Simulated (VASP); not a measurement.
# MnAs (P6_3/mmc) in VASP: further runs, part 2 of 2

VASP 6.6.1. Earlier steps stand in the parts before.

## 4. Single point, PBEsol, collinear spin, ferromagnetic start

This run uses another cell than the first one, of 14.73 Å³/atom.

File INCAR:

```
SYSTEM = MnAs
ALGO = Normal
EDIFF = 1E-7
ENCUT = 520
GGA = PS
ISIF = 2
ISMEAR = -1
ISPIN = 2
LASPH = .TRUE.
LCHARG = .FALSE.
LMAXMIX = 4
LORBIT = 11
LREAL = .FALSE.
LWAVE = .FALSE.
MAGMOM = 4 4 0 0
NBANDS = 30
NELM = 150
PREC = Accurate
SIGMA = 0.1
```

File KPOINTS:

```
k-points
0
G
  10 10 6
  0 0 0
```

File POSCAR:

```
MnAs
1.0
    3.5716531870      0.0000000000      0.0000000000
   -1.7858265935      3.0931423934      0.0000000000
    0.0000000000      0.0000000000      5.3337739681
Mn As
2 2
Direct
    0.0000000000      0.0000000000      0.0000000000
    0.0000000000      0.0000000000      0.5000000000
    0.3333333333      0.6666666667      0.2500000000
    0.6666666667      0.3333333333      0.7500000000
```

Potentials or basis: VASP PAW PBE potentials, release 64 (Mn_pv, As).

Launch:

```
$ cat potpaw_PBE.64/Mn_pv/POTCAR potpaw_PBE.64/As/POTCAR > POTCAR
$ mpirun -np 1 vasp_std > vasp.out
```

OUTCAR:

```text
SYSTEM = MnAs
   EDIFF = 1E-7
   ENCUT = 520
   GGA = PS
   ISIF = 2
   ISMEAR = -1
   ISPIN = 2
   LASPH = .TRUE.
   LORBIT = 11
   LREAL = .FALSE.
   NELM = 150
   PREC = Accurate

 ion  position               nearest neighbor table
   1  0.000  0.000  0.000-   3 2.46   4 2.46   3 2.46   4 2.46   4 2.46   3 2.46   2 2.67   2 2.67

   2  0.000  0.000  0.500-   3 2.46   4 2.46   3 2.46   4 2.46   4 2.46   3 2.46   1 2.67   1 2.67

   3  0.333  0.667  0.250-   1 2.46   2 2.46   1 2.46   2 2.46   1 2.46   2 2.46
   4  0.667  0.333  0.750-   1 2.46   2 2.46   1 2.46   2 2.46   1 2.46   2 2.46

  LATTYP: Found a hexagonal cell.
 ALAT       =     3.5716531870
 C/A-ratio  =     1.4933627900

  Lattice vectors:

 A1 = (   3.5716531870,   0.0000000000,   0.0000000000)
 A2 = (  -1.7858265935,   3.0931423934,   0.0000000000)
 A3 = (   0.0000000000,   0.0000000000,   5.3337739681)

Analysis of symmetry for initial positions (statically):
=====================================================================
 Subroutine PRICEL returns:
 Original cell was already a primitive cell.

 Routine SETGRP: Setting up the symmetry group for a
 hexagonal supercell.

 Subroutine GETGRP returns: Found 24 space group operations
 (whereof 12 operations were pure point group operations)
 out of a pool of 24 trial point group operations.

The static configuration has the point symmetry D_3d.
 The point group associated with its full space group is D_6h.

Analysis of symmetry for dynamics (positions and initial velocities):
=====================================================================
 Subroutine PRICEL returns:
 Original cell was already a primitive cell.

 Routine SETGRP: Setting up the symmetry group for a
 hexagonal supercell.

 Subroutine GETGRP returns: Found 24 space group operations
 (whereof 12 operations were pure point group operations)
 out of a pool of 24 trial point group operations.

The dynamic configuration has the point symmetry D_3d.
[... 164 lines left out ...]

  energy without entropy =      -30.47861753  energy(sigma->0) =      -30.52942258

 E-fermi :   8.1507     XC(G=0): -12.0114

 val. band max:        8.1344823493   @ k =   0.2000   0.2000   0.5000
 cond. band min:       8.1683915443   @ k =   0.2000  -0.0000   0.5000
 fundamental gap:      0.0339091950
 Fermi energy:         8.1507089447

 spin component 1

 k-point     1 :       0.0000    0.0000    0.0000
  band No.  band energies     occupation
      1     -41.1251      1.00000
      2     -41.1251      1.00000
      3     -41.1042      1.00000
      4     -41.1042      1.00000
      5     -41.0276      1.00000
      6     -40.8266      1.00000
[... 781 lines left out ...]
     29      18.4910      0.00000
     30      19.6595      0.00000

 [... further k-points ...]

 spin component 2

 k-point     1 :       0.0000    0.0000    0.0000
  band No.  band energies     occupation
      1     -38.6342      1.00000
      2     -38.5127      1.00000
      3     -38.5127      1.00000
      4     -38.4887      1.00000
      5     -38.4887      1.00000
      6     -38.4100      1.00000
[... 781 lines left out ...]
     29      18.7853      0.00000
     30      19.9139      0.00000

 [... further k-points ...]

------------------------ aborting loop because EDIFF is reached ----------------------------------------

  FORCE on cell =-STRESS in cart. coord.  units (eV):
  Direction    XX          YY          ZZ          XY          YZ          ZX
  --------------------------------------------------------------------------------------
  -------------------------------------------------------------------------------------
  Total        0.1152812      0.1152812      0.1231731      0.0000000      0.0000000     -0.0000000
  in kB        3.1344771      3.1344771      3.3490579      0.0000000      0.0000000     -0.0000000
  external PRESSURE =       3.2060040 kB  Pullay stress =       0.0000000 kB

 VOLUME and BASIS-vectors are now :
 -----------------------------------------------------------------------------
  energy-cutoff  :      520.00
  volume of cell :       58.93
      direct lattice vectors                 reciprocal lattice vectors
     3.571653187  0.000000000  0.000000000     0.279982391  0.161647909  0.000000000
    -1.785826593  3.093142393  0.000000000     0.000000000  0.323295818  0.000000000
     0.000000000  0.000000000  5.333773968     0.000000000  0.000000000  0.187484510

 POSITION                                       TOTAL-FORCE (eV/Angst)
 -----------------------------------------------------------------------------------
      0.00000      0.00000      0.00000         0.000000      0.000000      0.000000
      0.00000      0.00000      2.66689         0.000000      0.000000      0.000000
     -0.00000      2.06209      1.33344         0.000000     -0.000000     -0.000000
      1.78583      1.03105      4.00033        -0.000000      0.000000      0.000000
 -----------------------------------------------------------------------------------
    total drift:                               -0.000000      0.000000     -0.000000

  FREE ENERGIE OF THE ION-ELECTRON SYSTEM (eV)
  ---------------------------------------------------
  free  energy   TOTEN  =       -30.5802276298 eV

  energy  without entropy=      -30.4786175297  energy(sigma->0) =      -30.52942258

 total charge

# of ion       s       p       d       tot
------------------------------------------
    1        0.314   6.308   5.201  11.822
    2        0.314   6.308   5.201  11.822
    3        1.211   1.562   0.079   2.852
    4        1.211   1.562   0.079   2.852
--------------------------------------------------
tot          3.048  15.740  10.561  29.349

 magnetization (x)

# of ion       s       p       d       tot
------------------------------------------
    1        0.026   0.023   2.398   2.447
    2        0.026   0.023   2.398   2.447
    3       -0.004  -0.094   0.006  -0.092
    4       -0.004  -0.094   0.006  -0.092
--------------------------------------------------
tot          0.044  -0.143   4.810   4.710
```

It took 3.4 min on 1 thread of Intel Xeon 8481C, shared host; peak memory 0.3 GiB.

Results:

| Quantity | Value |
| --- | --- |
| Free energy | -30.5802 eV |
| Pressure | 0.3 GPa |
| Net moment | 4.80 μB per cell |
| Site moments | Mn +2.45; As -0.09 μB |
| Valence electrons inside the program's atomic spheres | Mn 11.82; As 2.85 |

Caveat: the PAW data sets were made with another functional, which shifts forces and pressure a little; the run started ferromagnetic, and an antiferromagnetic order may lie lower in energy.

## 5. The runs side by side

```csv
cell,gap on the mesh (eV),pressure (GPa),moment (μB)
"a = 3.461, b = 3.461, c = 5.228 Å, angles 90.0, 90.0, 120.0°, 4 atoms",none,10.4,3.86
"a = 3.571, b = 3.571, c = 5.336 Å, angles 90.0, 90.0, 120.0°, 4 atoms",none,0.3,4.80
"a = 3.572, b = 3.572, c = 5.334 Å, angles 90.0, 90.0, 120.0°, 4 atoms",none,0.3,4.80
```

Alike in all rows: task single point; level PBEsol; potentials or basis VASP PAW PBE potentials, release 64 (Mn_pv, As); spin collinear, ferromagnetic start; k mesh 10 × 10 × 6; cutoff (eV) 520; smearing fermi-dirac 0.1 eV.

Caveats: the PAW data sets were made with another functional, which shifts forces and pressure a little; the run started ferromagnetic, and an antiferromagnetic order may lie lower in energy; the cell stands under pressure (at least some runs).

Total energies depend on the potentials used, so only differences within one code and one set of settings carry meaning.

The gap in the log of VASP goes by the Fermi energy; the results here count the filled bands.